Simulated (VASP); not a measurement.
A run of VASP 6.6.1:

INCAR

```
PREC = Accurate ; ENCUT = 400
EDIFF = 1E-6 ; ISMEAR = -1
SIGMA = 0.05 ; LREAL = F
LASPH = T ; NELM = 120
ALGO = Normal ; ISIF = 2
LWAVE = F ; LCHARG = F
LDIPOL = T ; IDIPOL = 3
DIPOL = 0.5 0.5 0.500 ; GGA = PE
NBANDS = 26 ; GGA_COMPAT = F
NELMDL = -8
```

Contents of KPOINTS:

```
Automatic mesh
0
Gamma
  8 8 1
```

Contents of POSCAR:

```
AlAs
1.0
    4.0027900669      0.0000000000      0.0000000000
   -2.0013950335      3.4665178840      0.0000000000
    0.0000000000      0.0000000000     25.6218593124
As Al
4 4
Direct
    0.0000000000      0.0000000000      0.2927188034
    0.3333333333      0.6666666667      0.4202764629
    0.6666666667      0.3333333333      0.5478341223
    0.0000000000      0.0000000000      0.6753917817
    0.3333333333      0.6666666667      0.3246082183
    0.6666666667      0.3333333333      0.4521658777
    0.0000000000      0.0000000000      0.5797235371
    0.3333333333      0.6666666667      0.7072811966
```

Potentials or basis: VASP PAW PBE potentials, release 64 (As, Al).

The run is started by

```console
$ cat potpaw_PBE.64/As/POTCAR potpaw_PBE.64/Al/POTCAR > POTCAR
$ mpirun -np 1 vasp_std > vasp.out
```

Hardware: 1 thread of Intel(R) Xeon(R) Processor (Emerald Rapids), on a shared host.

Task: How long does it take, and how much memory?

Result: Run time: 4.3 min on 1 thread of Intel(R) Xeon(R) Processor (Emerald Rapids) (shared host), peak memory 0.36 GiB. Counts: scf iterations 32, k points 10.
